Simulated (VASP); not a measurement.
# AlNi in VASP: further runs

The runs below take AlNi through single point, with PBE.

Everything below comes from runs of VASP 6.6.1. Logs are shortened: lines on timing, memory, paths and dates and some standing lists are left out, and cuts for length are marked.

## 1. The cell of the first run

The cell holds a wire or tube with vacuum around it, 12 atoms: a = 15.100 Å, b = 13.600 Å, c = 3.856 Å, α = 90.00°, β = 90.00°, γ = 90.00°.

## 2. Single point, PBE

The input, INCAR:

```
ALGO = Normal
EDIFF = 1E-6
ENCUT = 520
GGA = PE
ISIF = 2
ISMEAR = 0
LASPH = T
LCHARG = F
LREAL = F
LWAVE = F
NBANDS = 51
NELM = 60
PREC = Accurate
SIGMA = 0.05
```

The input, KPOINTS:

```
k-points
0
Gamma
  1 1 13
```

The input, POSCAR:

```
AlNi
1.0
   15.1000000000      0.0000000000      0.0000000000
    0.0000000000     13.6000000000      0.0000000000
    0.0000000000      0.0000000000      3.8557338972
Al Ni
6 6
Direct
    0.3043570796      0.5536002330      0.0000000000
    0.5674193454      0.5592334950      0.0000000000
    0.5679198041      0.3378594847      0.0000000000
    0.4325806546      0.5592334950      0.5000000000
    0.4320801959      0.3378594847      0.5000000000
    0.6956429204      0.5536002330      0.5000000000
    0.4405150511      0.6596322251      0.0000000000
    0.4342530352      0.4383420866      0.0000000000
    0.3132678568      0.4513324756      0.5000000000
    0.6867321432      0.4513324756      0.0000000000
    0.5594849489      0.6596322251      0.5000000000
    0.5657469648      0.4383420866      0.5000000000
```

Potentials or basis: VASP PAW PBE potentials, release 64 (Al, Ni).

On the command line:

```bash
cat potpaw_PBE.64/Al/POTCAR potpaw_PBE.64/Ni/POTCAR > POTCAR
mpirun -np 1 vasp_std > vasp.out
```

OUTCAR:

```text
EDIFF = 1E-6
   ENCUT = 520
   GGA = PE
   ISIF = 2
   ISMEAR = 0
   LASPH = T
   LREAL = F
   NELM = 60
   PREC = Accurate

 ion  position               nearest neighbor table
   1  0.304  0.554  0.000-   9 2.38   9 2.38   8 2.51   7 2.51   4 2.73   4 2.73
   2  0.567  0.559  0.000-  10 2.32   7 2.35  11 2.37  11 2.37  12 2.53  12 2.53   8 2.60   6 2.73
                             6 2.73   4 2.80   4 2.80   3 3.01
   3  0.568  0.338  0.000-  12 2.36  12 2.36  10 2.37   8 2.44   5 2.81   5 2.81   2 3.01
   4  0.433  0.559  0.500-   9 2.32  11 2.35   7 2.37   7 2.37   8 2.53   8 2.53  12 2.60   1 2.73
                             1 2.73   2 2.80   2 2.80   5 3.01
   5  0.432  0.338  0.500-   8 2.36   8 2.36   9 2.37  12 2.44   3 2.81   3 2.81   4 3.01
   6  0.696  0.554  0.500-  10 2.38  10 2.38  12 2.51  11 2.51   2 2.73   2 2.73
   7  0.441  0.660  0.000-   2 2.35   4 2.37   4 2.37   1 2.51  11 2.64  11 2.64   8 3.01
   8  0.434  0.438  0.000-   5 2.36   5 2.36   3 2.44   1 2.51   4 2.53   4 2.53   2 2.60   9 2.66
                             9 2.66  12 2.77  12 2.77   7 3.01
   9  0.313  0.451  0.500-   4 2.32   5 2.37   1 2.38   1 2.38   8 2.66   8 2.66
  10  0.687  0.451  0.000-   2 2.32   3 2.37   6 2.38   6 2.38  12 2.66  12 2.66
  11  0.559  0.660  0.500-   4 2.35   2 2.37   2 2.37   6 2.51   7 2.64   7 2.64  12 3.01
  12  0.566  0.438  0.500-   3 2.36   3 2.36   5 2.44   6 2.51   2 2.53   2 2.53   4 2.60  10 2.66
                            10 2.66   8 2.77   8 2.77  11 3.01

  LATTYP: Found a simple orthorhombic cell.
 ALAT       =     3.8557338972
 B/A-ratio  =     3.5272143676
 C/A-ratio  =     3.9162453641

  Lattice vectors:

 A1 = (   0.0000000000,   0.0000000000,  -3.8557338972)
 A2 = (   0.0000000000,  13.6000000000,   0.0000000000)
 A3 = (  15.1000000000,   0.0000000000,   0.0000000000)

Analysis of symmetry for initial positions (statically):
=====================================================================
 Subroutine PRICEL returns:
 Original cell was already a primitive cell.

 Routine SETGRP: Setting up the symmetry group for a
 simple orthorhombic supercell.

 Subroutine GETGRP returns: Found  4 space group operations
 (whereof  2 operations were pure point group operations)
 out of a pool of  8 trial point group operations.

The static configuration has the point symmetry C_1h.
 The point group associated with its full space group is C_2v.

Analysis of symmetry for dynamics (positions and initial velocities):
=====================================================================
 Subroutine PRICEL returns:
 Original cell was already a primitive cell.

 Routine SETGRP: Setting up the symmetry group for a
[... 124 lines left out ...]
   ISMEAR =     0;   SIGMA  =   0.05  broadening in eV -4-tet -1-fermi 0-gaus
   EFERMI_NEDOS =   21; number of points for ismear=-14 and -15
   IALGO  =     38    algorithm
   IMIX   =      4    mixing-type and parameters
     AMIX     =   0.40;   BMIX     =  1.00
     AMIX_MAG =   1.60;   BMIX_MAG =  1.00
  volume/ion in A,a.u.               =      65.98       445.29
  Fermi-wavevector in a.u.,A,eV,Ry     =   0.756076  1.428776  7.777781  0.571651
  Thomas-Fermi vector in A             =   1.854115
   LORBIT       =      0    0 simple, 1 ext, 2 COOP (PROOUT), +10 PAW based schemes
   GGA     = PE    functional components
   LHFCALC =     F    Hartree Fock is set to
   AEXX    =    0.0000 exact exchange contribution
   IVDW    =     0    specifies the selected vdW correction
   LEPSILON=     F    determine dielectric tensor
   LRPA    =     F    only Hartree local field effects (RPA)
 non-spin polarized calculation
 Gauss-broadening in eV      SIGMA  =   0.05
  energy-cutoff  :      520.00
  volume of cell :      791.81
 maximum number of plane-waves:     21338
   NGX = 57   NGY = 51   NGZ = 15

 number of electron      78.0000058 magnetization

 Free energy of the ion-electron system (eV)
  ---------------------------------------------------
  ext. energy  EPLUGINS =         0.00000000
  ---------------------------------------------------
  free energy    TOTEN  =       -51.40376666 eV

  energy without entropy =      -51.39684003  energy(sigma->0) =      -51.40030335

 E-fermi :  -1.4907     XC(G=0):  -3.5586

 val. band max:       -1.5859138806   @ k =   0.0000   0.0000   0.2308
 cond. band min:      -1.4745116973   @ k =   0.0000   0.0000   0.4615
 fundamental gap:      0.1114021832
 Fermi energy:        -1.4907036579

 k-point     1 :       0.0000    0.0000    0.0000
  band No.  band energies     occupation
      1     -11.1337      2.00000
      2      -9.2495      2.00000
      3      -8.8293      2.00000
      4      -7.0743      2.00000
      5      -6.5500      2.00000
      6      -5.8274      2.00000
[... 367 lines left out ...]
     50       1.6573      0.00000
     51       2.5062      0.00000

------------------------ aborting loop because EDIFF is reached ----------------------------------------

  FORCE on cell =-STRESS in cart. coord.  units (eV):
  Direction    XX          YY          ZZ          XY          YZ          ZX
  --------------------------------------------------------------------------------------
  -------------------------------------------------------------------------------------
  Total        0.1229568      0.0258184      0.0966907      0.0000000      0.0000000      0.0000000
  in kB        0.2487943      0.0522417      0.1956466      0.0000000      0.0000000      0.0000000
  external PRESSURE =       0.1655609 kB  Pullay stress =       0.0000000 kB

 VOLUME and BASIS-vectors are now :
 -----------------------------------------------------------------------------
  energy-cutoff  :      520.00
  volume of cell :      791.81
      direct lattice vectors                 reciprocal lattice vectors
    15.100000000  0.000000000  0.000000000     0.066225166  0.000000000  0.000000000
     0.000000000 13.600000000  0.000000000     0.000000000  0.073529412  0.000000000
     0.000000000  0.000000000  3.855733897     0.000000000  0.000000000  0.259353998

 POSITION                                       TOTAL-FORCE (eV/Angst)
 -----------------------------------------------------------------------------------
      4.59579      7.52896      0.00000         0.005517     -0.000482      0.000000
      8.56803      7.60558      0.00000         0.001593     -0.007738      0.000000
      8.57559      4.59489      0.00000         0.002236     -0.003398      0.000000
      6.53197      7.60558      1.92787        -0.001593     -0.007738      0.000000
      6.52441      4.59489      1.92787        -0.002236     -0.003398      0.000000
     10.50421      7.52896      1.92787        -0.005517     -0.000482      0.000000
      6.65178      8.97100      0.00000        -0.008273      0.018867      0.000000
      6.55722      5.96145      0.00000         0.003432      0.002128      0.000000
      4.73034      6.13812      1.92787        -0.026604     -0.009377      0.000000
     10.36966      6.13812      0.00000         0.026604     -0.009377      0.000000
      8.44822      8.97100      1.92787         0.008273      0.018867      0.000000
      8.54278      5.96145      1.92787        -0.003432      0.002128      0.000000
 -----------------------------------------------------------------------------------
    total drift:                                0.000000     -0.000712     -0.000003

  FREE ENERGIE OF THE ION-ELECTRON SYSTEM (eV)
  ---------------------------------------------------
  free  energy   TOTEN  =       -51.4037666591 eV

  energy  without entropy=      -51.3968400344  energy(sigma->0) =      -51.40030335
```

It took 6.8 min on 1 thread of Intel Xeon 6975P-C (Granite Rapids), shared host; peak memory 0.81 GiB.

Results:

```
Free energy            : -51.4038 eV
Largest force          : 0.028 eV/Å
Band gap on the k mesh : zero (bands 39 and 40 overlap by 0.38 eV)
```

Forces in eV/Å, atoms in the order of the input:
```
Al   0.006  0.000  0.000
Al   0.002 -0.008  0.000
Al   0.002 -0.003  0.000
Al  -0.002 -0.008  0.000
Al  -0.002 -0.003  0.000
Al  -0.006  0.000  0.000
Ni  -0.008  0.019  0.000
Ni   0.003  0.002  0.000
Ni  -0.027 -0.009  0.000
Ni   0.027 -0.009  0.000
Ni   0.008  0.019  0.000
Ni  -0.003  0.002  0.000
```

Spin polarisation is off, so any magnetic state and its effect on volume and gap are missing.

## 3. Single point, PBE

This run uses another cell than the first one.

The input, INCAR:

```
SYSTEM = AlNi
PREC = Accurate
ENCUT = 520
EDIFF = 1E-6
ISMEAR = 0
SIGMA = 0.05
LREAL = .False.
LASPH = .True.
NELM = 60
ALGO = Normal
ISIF = 2
LWAVE = .False.
LCHARG = .False.
GGA = PE
NBANDS = 51
```

The input, KPOINTS:

```
regular mesh
0
Gamma
  1 1 13
  0 0 0
```

The input, POSCAR:

```
AlNi
1.0
   15.1000000000      0.0000000000      0.0000000000
    0.0000000000     13.6000000000      0.0000000000
    0.0000000000      0.0000000000      4.0914379709
Al Ni
6 6
Direct
    0.2967828822      0.5531816826      0.0000000000
    0.5677390393      0.5531816826      0.0000000000
    0.5677390393      0.3404549522      0.0000000000
    0.4322609607      0.5531816826      0.5000000000
    0.4322609607      0.3404549522      0.5000000000
    0.7032171178      0.5531816826      0.5000000000
    0.4322609607      0.6595450478      0.0000000000
    0.4322609607      0.4468183174      0.0000000000
    0.2967828822      0.4468183174      0.5000000000
    0.7032171178      0.4468183174      0.0000000000
    0.5677390393      0.6595450478      0.5000000000
    0.5677390393      0.4468183174      0.5000000000
```

Potentials or basis: VASP PAW PBE potentials, release 64 (Al, Ni).

On the command line:

```bash
cat potpaw_PBE.64/Al/POTCAR potpaw_PBE.64/Ni/POTCAR > POTCAR
mpirun -np 1 vasp_std > vasp.out
```

It took 8.6 min on 1 thread of Intel Xeon 6975P-C (Granite Rapids), shared host; peak memory 0.82 GiB.

The run converged. Its results:

```
Free energy            : -50.4031 eV
Largest force          : 1.369 eV/Å
Band gap on the k mesh : zero (bands 39 and 40 overlap by 0.44 eV)
```

Forces in eV/Å, atoms in the order of the input:
```
Al   0.407 -0.409  0.000
Al   0.193  0.585  0.000
Al   0.095  0.742  0.000
Al  -0.193  0.585  0.000
Al  -0.095  0.742  0.000
Al  -0.407 -0.409  0.000
Ni   0.450 -0.967  0.000
Ni  -0.063 -0.546  0.000
Ni   1.233  0.594  0.000
Ni  -1.233  0.594  0.000
Ni  -0.450 -0.967  0.000
Ni   0.063 -0.546  0.000
```

Levels at points of the mesh, in eV from the Fermi level:
```
           k point  band 37  band 38  band 39  band 40  band 41  band 42
(0.00, 0.00, 0.00)    -0.56    -0.50     0.30     0.31     0.47     0.80
```

Spin polarisation is off, so any magnetic state and its effect on volume and gap are missing.

## 4. Single point, PBE

The input, INCAR:

```
ALGO = Fast
EDIFF = 1E-6
ENCUT = 520
GGA = PE
ISIF = 2
ISMEAR = 0
LASPH = T
LCHARG = F
LREAL = F
LWAVE = F
NBANDS = 51
NELM = 60
PREC = Accurate
SIGMA = 0.05
```

The input, KPOINTS:

```
k-points
0
Gamma
  1 1 13
```

The input, POSCAR:

```
AlNi
1.0
   15.1000000000      0.0000000000      0.0000000000
    0.0000000000     13.6000000000      0.0000000000
    0.0000000000      0.0000000000      3.8557338972
Al Ni
6 6
Direct
    0.3043570796      0.5536002330      0.0000000000
    0.5674193454      0.5592334950      0.0000000000
    0.5679198041      0.3378594847      0.0000000000
    0.4325806546      0.5592334950      0.5000000000
    0.4320801959      0.3378594847      0.5000000000
    0.6956429204      0.5536002330      0.5000000000
    0.4405150511      0.6596322251      0.0000000000
    0.4342530352      0.4383420866      0.0000000000
    0.3132678568      0.4513324756      0.5000000000
    0.6867321432      0.4513324756      0.0000000000
    0.5594849489      0.6596322251      0.5000000000
    0.5657469648      0.4383420866      0.5000000000
```

On the command line:

```bash
cat potpaw_PBE.64/Al/POTCAR potpaw_PBE.64/Ni/POTCAR > POTCAR
mpirun -np 1 vasp_std > vasp.out
```

Wall time 8.3 min (1 thread of Oxide Virtual Turin-like, shared host); peak memory 0.8 GiB.

The run converged. Its results:

```
Free energy            : -51.4038 eV
Largest force          : 0.028 eV/Å
Band gap on the k mesh : zero (bands 39 and 40 overlap by 0.38 eV)
```

Forces in eV/Å, atoms in the order of the input:
```
Al   0.006 -0.001  0.000
Al   0.002 -0.008  0.000
Al   0.002 -0.003  0.000
Al  -0.002 -0.008  0.000
Al  -0.002 -0.003  0.000
Al  -0.006 -0.001  0.000
Ni  -0.008  0.019  0.000
Ni   0.003  0.002  0.000
Ni  -0.027 -0.009  0.000
Ni   0.027 -0.009  0.000
Ni   0.008  0.019  0.000
Ni  -0.003  0.002  0.000
```

Levels at points of the mesh, in eV from the Fermi level:
| k point | band 35 | band 36 | band 37 | band 38 | band 39 | band 40 | band 41 | band 42 | band 43 | band 44 |
| --- | --- | --- | --- | --- | --- | --- | --- | --- | --- | --- |
| (0.00, 0.00, 0.00) | -0.80 | -0.75 | -0.73 | -0.68 | 0.11 | 0.35 | 0.62 | 0.70 | 2.14 | 2.24 |

Spin polarisation is off, so any magnetic state and its effect on volume and gap are missing.

## 5. Single point, PBE

This run uses another cell than the first one.

The input, INCAR:

```
SYSTEM = AlNi
PREC = Accurate
ENCUT = 520
EDIFF = 1E-6
ISMEAR = 0
SIGMA = 0.05
LREAL = .False.
LASPH = .True.
NELM = 60
ALGO = Fast
ISIF = 2
LWAVE = .False.
LCHARG = .False.
GGA = PE
NBANDS = 51
```

The input, KPOINTS:

```
regular mesh
0
Gamma
  1 1 13
  0 0 0
```

The input, POSCAR:

```
AlNi
1.0
   15.1000000000      0.0000000000      0.0000000000
    0.0000000000     13.6000000000      0.0000000000
    0.0000000000      0.0000000000      4.0914379709
Al Ni
6 6
Direct
    0.2967828822      0.5531816826      0.0000000000
    0.5677390393      0.5531816826      0.0000000000
    0.5677390393      0.3404549522      0.0000000000
    0.4322609607      0.5531816826      0.5000000000
    0.4322609607      0.3404549522      0.5000000000
    0.7032171178      0.5531816826      0.5000000000
    0.4322609607      0.6595450478      0.0000000000
    0.4322609607      0.4468183174      0.0000000000
    0.2967828822      0.4468183174      0.5000000000
    0.7032171178      0.4468183174      0.0000000000
    0.5677390393      0.6595450478      0.5000000000
    0.5677390393      0.4468183174      0.5000000000
```

Potentials or basis: VASP PAW PBE potentials, release 64 (Al, Ni).

On the command line:

```bash
cat potpaw_PBE.64/Al/POTCAR potpaw_PBE.64/Ni/POTCAR > POTCAR
mpirun -np 1 vasp_std > vasp.out
```

OUTCAR:

```text
SYSTEM = AlNi
   PREC = Accurate
   ENCUT = 520
   EDIFF = 1E-6
   ISMEAR = 0
   LREAL = .False.
   LASPH = .True.
   NELM = 60
   ISIF = 2
   GGA = PE

 ion  position               nearest neighbor table
   1  0.297  0.553  0.000-   8 2.51   7 2.51   9 2.51   9 2.51   4 2.89   4 2.89
   2  0.568  0.553  0.000-  10 2.51  12 2.51  12 2.51  11 2.51  11 2.51   8 2.51   7 2.51   3 2.89
                             6 2.89   6 2.89   4 2.89   4 2.89
   3  0.568  0.340  0.000-  10 2.51  12 2.51  12 2.51   8 2.51   2 2.89   5 2.89   5 2.89
   4  0.432  0.553  0.500-   9 2.51   8 2.51   8 2.51   7 2.51   7 2.51  12 2.51  11 2.51   5 2.89
                             1 2.89   1 2.89   2 2.89   2 2.89
[... 598 lines left out ...]
  energy-cutoff  :      520.00
  volume of cell :      840.22
      direct lattice vectors                 reciprocal lattice vectors
    15.100000000  0.000000000  0.000000000     0.066225166  0.000000000  0.000000000
     0.000000000 13.600000000  0.000000000     0.000000000  0.073529412  0.000000000
     0.000000000  0.000000000  4.091437971     0.000000000  0.000000000  0.244412846

 POSITION                                       TOTAL-FORCE (eV/Angst)
 -----------------------------------------------------------------------------------
      4.48142      7.52327      0.00000         0.406746     -0.409180      0.000000
      8.57286      7.52327      0.00000         0.192677      0.585037      0.000000
      8.57286      4.63019      0.00000         0.094574      0.742270      0.000000
      6.52714      7.52327      2.04572        -0.192677      0.585037      0.000000
      6.52714      4.63019      2.04572        -0.094574      0.742270      0.000000
     10.61858      7.52327      2.04572        -0.406746     -0.409180      0.000000
      6.52714      8.96981      0.00000         0.450028     -0.966914      0.000000
      6.52714      6.07673      0.00000        -0.062890     -0.545720      0.000000
      4.48142      6.07673      2.04572         1.233396      0.594506      0.000000
     10.61858      6.07673      0.00000        -1.233396      0.594506      0.000000
      8.57286      8.96981      2.04572        -0.450028     -0.966914      0.000000
      8.57286      6.07673      2.04572         0.062890     -0.545720      0.000000
 -----------------------------------------------------------------------------------
    total drift:                                0.000000     -0.000289      0.000001

  FREE ENERGIE OF THE ION-ELECTRON SYSTEM (eV)
  ---------------------------------------------------
  free  energy   TOTEN  =       -50.4030517950 eV

  energy  without entropy=      -50.3960606009  energy(sigma->0) =      -50.39955620
```

OSZICAR:

```text
N       E                     dE             d eps       ncg     rms          rms(c)
DAV:   1     0.411642903247E+03    0.41164E+03   -0.26579E+04   714   0.117E+03
DAV:   2    -0.305883467976E+02   -0.44223E+03   -0.42609E+03   790   0.281E+02
DAV:   3    -0.580087538556E+02   -0.27420E+02   -0.26608E+02   806   0.905E+01
[... 19 lines left out ...]
RMM:  23    -0.504029937389E+02   -0.12663E-03   -0.18897E-05   785   0.150E-02    0.418E-03
RMM:  24    -0.504030367596E+02   -0.43021E-04   -0.75030E-06   676   0.845E-03    0.243E-03
RMM:  25    -0.504030499446E+02   -0.13185E-04   -0.38015E-06   604   0.750E-03    0.231E-03
RMM:  26    -0.504030511906E+02   -0.12460E-05   -0.86235E-07   481   0.518E-03    0.982E-04
RMM:  27    -0.504030517950E+02   -0.60440E-06   -0.36306E-07   433   0.359E-03
   1 F= -.50403052E+02 E0= -.50399556E+02  d E =-.699119E-02
```

stdout:

```text
POSCAR found type information on POSCAR AlNi
 POSCAR found :  2 types and      12 ions
 scaLAPACK will be used
 LDA part: xc-table for (Slater+PW92), standard interpolation
 POSCAR, INCAR and KPOINTS ok, starting setup
 FFT: planning ... GRIDC
 FFT: planning ... GRID_SOFT
 FFT: planning ... GRID
 WAVECAR not read
 entering main loop
```

Wall time 8.5 min (1 thread of Oxide Virtual Turin-like, shared host); peak memory 0.79 GiB.

Results:

| Item | Value |
| --- | --- |
| Free energy | -50.4031 eV |
| Largest force | 1.369 eV/Å |
| Band gap on the k mesh | zero (bands 39 and 40 overlap by 0.44 eV) |

Forces on the atoms (eV/Å):
```
Al   0.407 -0.409  0.000
Al   0.193  0.585  0.000
Al   0.095  0.742  0.000
Al  -0.193  0.585  0.000
Al  -0.095  0.742  0.000
Al  -0.407 -0.409  0.000
Ni   0.450 -0.967  0.000
Ni  -0.063 -0.546  0.000
Ni   1.233  0.595  0.000
Ni  -1.233  0.595  0.000
Ni  -0.450 -0.967  0.000
Ni   0.063 -0.546  0.000
```

Spin polarisation is off, so any magnetic state and its effect on volume and gap are missing.

The gap in the log of VASP goes by the Fermi energy; the results here count the filled bands.